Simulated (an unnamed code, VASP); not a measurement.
**One calculation of HfSi2B4, two programs**

```
Hf Si B
1.0
     4.55542    0.00000    0.00000
    -2.27771    3.94511    0.00000
     0.00000    0.00000    8.84016
Hf Si B
1 2 4
Direct
  0.00000 0.00000 0.00000
  0.00000 0.00000 0.71084
  0.00000 0.00000 0.28916
  0.50000 0.00000 0.00000
  0.00000 0.50000 0.00000
  0.50000 0.50000 0.00000
  0.00000 0.00000 0.50000
```

Alike in both runs: functional PBE; k mesh 5 × 5 × 3; occupations gaussian, width 0.2 eV; no spin polarisation.

The unnamed code relaxed the structure, and its values are those at the end. VASP's run is a single point on that final structure, the one shown.

|  | VASP | unnamed code |
| --- | --- | --- |
| version | VASP 6.6.1 | unnamed code |
| potentials or method | VASP PAW PBE potentials, release 64 (Hf_pv, Si, B) | scalar-relativistic, plane waves, PAW |
| plane-wave cutoff (eV) | 500 | 420 |
| valence electrons in the cell | 30 | 46 |

|  | VASP | unnamed code | unnamed code less VASP |
| --- | --- | --- | --- |
| gap on the k mesh at the Fermi level (eV) | none | none | - |
| pressure (GPa) | 0.6 | 0.2 | -0.40 |
| rms of the force components (eV/Å) | 0.027 | 0.007 | -0.0199 |

A gap of «none» marks a metal or a gap that the smearing closes. With one functional, cell and mesh, what is left measures potentials, basis and numerics. VASP's potentials hold 30 valence electrons a cell and the unnamed code's 46, so a difference there can come from the potentials and not from the codes.

Spin-orbit coupling is off throughout.

Time and hardware:

|  | unnamed code | VASP |
| --- | --- | --- |
| wall time | 31 s | not given |
| run on | 1 thread | 1 core |
| processor | Intel Xeon Platinum 8259CL (Skylake/Cascade Lake) | Intel Xeon 8481C |
| launch command | `dft run input.yaml --threads 1 --pin off --max-ram 2560MiB --backend cpu --events-out ev --progress --plain --runs-dir out` | `mpirun -np 1 vasp_std > vasp.out` |

Each time is that of a single run on a host shared with other jobs, which can slow it. The unnamed code's time covers its whole relaxation, of 10 steps. The unnamed code was a development build.
